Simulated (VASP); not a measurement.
Here is a VASP 6.6.1 calculation.

The input INCAR:

```
PREC = Accurate
ENCUT = 500
EDIFF = 1E-6
ISMEAR = 0
SIGMA = 0.02
LREAL = F
LASPH = T
NELM = 120
ALGO = Normal
ISIF = 2
LWAVE = F
LCHARG = T
GGA = PS
LELF = T
LVHAR = T
NBANDS = 22
GGA_COMPAT = F
```

File KPOINTS:

```
Automatic mesh
0
Gamma
  4 4 4
```

Contents of POSCAR:

```
GaSb3
1.0
    4.5398777421      0.0000000000      0.0000000000
    0.0000000000      4.5398777421      0.0000000000
    0.0000000000      0.0000000000      4.5398777421
Ga Sb
1 3
Direct
    0.0000000000      0.0000000000      0.0000000000
    0.0000000000      0.5000000000      0.5000000000
    0.5000000000      0.0000000000      0.5000000000
    0.5000000000      0.5000000000      0.0000000000
```

Potentials or basis: VASP PAW PBE potentials, release 64 (Ga_d, Sb).

Command:

```sh
$ cat potpaw_PBE.64/Ga_d/POTCAR potpaw_PBE.64/Sb/POTCAR > POTCAR
$ mpirun -np 1 vasp_std > vasp.out
```

**Question.** What does it give for the band gap on the k mesh?

**Answer.** Zero (bands 14 and 15 overlap by 5.70 eV).

**Question.** What does it give for the pressure?

**Answer.** 5.1 GPa.

Caveat: the cell stands under pressure; the PAW data sets were made with another functional, which shifts forces and pressure a little; spin-orbit coupling is left out, which moves the levels of the heavy elements.

Time and hardware: the PBEsol single point behind this (4 atoms in its input) took 15 s of wall time on one MPI rank of Intel Xeon 8481C. The host was shared with other jobs.
